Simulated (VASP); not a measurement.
## TaSnO: relaxation of cell and atoms with PBE

TaSnO:

```
CELL_PARAMETERS angstrom
3.65205 0.00000 0.00000
0.00000 3.65205 0.00000
0.00000 0.00000 4.35747
ATOMIC_POSITIONS crystal
Ta 0.00000 0.00000 0.00000
Sn 0.50000 0.50000 0.00000
O 0.50000 0.50000 0.50000
```

The cell was generated, and may not be a known phase.

```yaml
Program: VASP 6.6.1
Task: relaxation of cell and atoms
Functional: PBE
Potentials_or_basis: VASP PAW PBE potentials, release 64 (Ta_pv, Sn_d, O)
Cutoff: 600 eV
k_mesh: 5 × 5 × 5
Occupations: gaussian, width 0.2 eV
Spin: no spin polarisation
Dipole_correction: no
Further_INCAR_settings: ALGO = Normal; EDIFF = 1e-07; IBRION = 2; EDIFFG = -0.08; NSW = 36; ISIF = 3
```

```
Relaxed volume                        : 21.93 Å³/atom
Relaxed cell                          : a = 3.963 Å, b = 3.963 Å, c = 4.189 Å, α = 90.00°, β = 90.00°, γ = 90.00°
Space group after relaxing (to 0.1 Å) : P4/mmm (No. 123)
Energy gained by relaxing             : 243.6 meV/atom
Ionic steps                           : 5
Pressure after relaxing               : 0.4 GPa
Band gap on the k mesh                : zero (an odd number of electrons rules out a gap without spin polarisation)
```

Stress tensor (GPa, compression positive):
```
0.55 0.00 0.00
0.00 0.55 0.00
0.00 0.00 0.17
```

The path:
```tsv
step	energy change (eV)	largest force (eV/Å)	pressure (GPa)	volume (Å³)
1	0.0000	0.0000	18.10	58.12
2	-0.2834	0.0000	-10.31	78.01
3	-0.6706	0.0000	-2.37	67.92
4	-0.6708	0.0000	-2.11	67.72
5	-0.7307	0.0000	0.42	65.80
```

Final structure:
```
Ta Sn O
1.0
     3.96323    0.00000    0.00000
     0.00000    3.96323    0.00000
     0.00000    0.00000    4.18889
Ta Sn O
1 1 1
Direct
  0.00000 0.00000 0.00000
  0.50000 0.50000 0.00000
  0.50000 0.50000 0.50000
```

Levels at points of the mesh, in eV from the Fermi level:
| k point | band 11 | band 12 | band 13 | band 14 | band 15 | band 16 | band 17 | band 18 | band 19 |
| --- | --- | --- | --- | --- | --- | --- | --- | --- | --- |
| (0.00, 0.00, 0.00) | -5.20 | -2.62 | -2.62 | -1.20 | -1.09 | 0.65 | 0.93 | 0.93 | 3.17 |

Run time: 110 s on 1 thread of Intel Xeon 8481C (shared host), peak memory 0.21 GiB.

Caveat: spin-orbit coupling is left out, which moves the levels of the heavy elements.
